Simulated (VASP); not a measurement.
A run of VASP 6.6.1 is set up as follows.

File INCAR:

```
PREC = Accurate
ENCUT = 500
EDIFF = 1E-7
ISMEAR = -1
SIGMA = 0.1
LREAL = False
LASPH = True
NELM = 120
ALGO = Normal
ISIF = 3
LWAVE = False
LCHARG = False
GGA = CA
IBRION = 2
NSW = 80
EDIFFG = -0.005
GGA_COMPAT = False
NELMIN = 4
```

KPOINTS

```
regular mesh
0
Gamma
  12 12 12
```

POSCAR

```
Sn
1.0
   -1.8946500000      1.8946500000      1.8946500000
    1.8946500000     -1.8946500000      1.8946500000
    1.8946500000      1.8946500000     -1.8946500000
Sn
1
Direct
    0.0000000000      0.0000000000      0.0000000000
```

Potentials or basis: VASP PAW LDA potentials, release 64 (Sn_d).

The run is started by

```bash
$ cat potpaw_LDA.64/Sn_d/POTCAR > POTCAR
$ mpirun -np 1 vasp_std > vasp.out
```

Q: What does it give for the space group after relaxing (to 0.1 Å)?

A: Im-3m (No. 229).

Q: Predict the relaxed volume.

A: 25.40 Å³/atom.

Q: What does it give for the band gap on the k mesh?

A: Zero (bands 7 and 8 overlap by 11.13 eV).

Q: What does it give for the relaxed cell?

A: a = 3.207 Å, b = 3.207 Å, c = 3.207 Å, α = 109.47°, β = 109.47°, γ = 109.47°.

The path:
| step | energy change (eV) | largest force (eV/Å) | pressure (GPa) | volume (Å³) |
| --- | --- | --- | --- | --- |
| 1 | 0.0000 | 0.0000 | -3.46 | 27.20 |
| 2 | -0.0193 | 0.0000 | 1.09 | 24.96 |
| 3 | -0.0208 | 0.0000 | 0.01 | 25.40 |

Caveat: spin-orbit coupling is left out, which moves the levels of the heavy elements.

Cost: the LDA cell relaxation behind this needed 18 s (wall time) on one MPI rank of Intel Xeon (Emerald Rapids). The host was shared with other jobs, which can slow a run.
